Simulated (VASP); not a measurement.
Set up this calculation in VASP 6.6.1, as the native input.

| Quantity | Value |
| --- | --- |
| Task | single point |
| Functional | PBE |
| Potentials or basis | VASP PAW PBE potentials, release 64 (Ac, S) |
| Cutoff | 520 eV |
| k mesh | 10 × 10 × 10 |
| Occupations | gaussian, width 0.05 eV |
| Spin | no spin polarisation |
| Dipole correction | no |
| Further INCAR settings | ALGO = Normal; EDIFF = 1e-06; NBANDS = 16 |

The structure of AcS lies in POSCAR:

```
AcS
1.0
    3.7126286216      0.0000000000      0.0000000000
    0.0000000000      3.7126286216      0.0000000000
    0.0000000000      0.0000000000      3.7126286216
Ac S
1 1
Direct
    0.0000000000      0.0000000000      0.0000000000
    0.5000000000      0.5000000000      0.5000000000
```

One way to write it, as run:

INCAR

```
SYSTEM = AcS
PREC = Accurate
ENCUT = 520
EDIFF = 1E-6
ISMEAR = 0
SIGMA = 0.05
LREAL = .FALSE.
LASPH = .TRUE.
NELM = 100
ALGO = Normal
ISIF = 2
LWAVE = .FALSE.
LCHARG = .TRUE.
GGA = PE
LELF = .TRUE.
LVHAR = .TRUE.
NBANDS = 16
```

KPOINTS

```
regular mesh
0
G
  10 10 10
  0 0 0
```

Potentials or basis: VASP PAW PBE potentials, release 64 (Ac, S).

Run with:

```console
$ cat potpaw_PBE.64/Ac/POTCAR potpaw_PBE.64/S/POTCAR > POTCAR
$ mpirun -np 1 vasp_std > vasp.out
```

Results of the run:

```yaml
Pressure: 0.0 GPa
Band_gap_on_the_k_mesh: zero (an odd number of electrons rules out a gap without spin polarisation)
```

Caveat: spin-orbit coupling is left out, which moves the levels of the heavy elements; an odd number of electrons without spin polarisation forces a metal; a magnetic or distorted state may lie lower.

Run time: 24 s on 1 thread of Intel(R) Xeon(R) Platinum 8488C (Sapphire Rapids), on a shared host, peak memory 0.2 GiB.
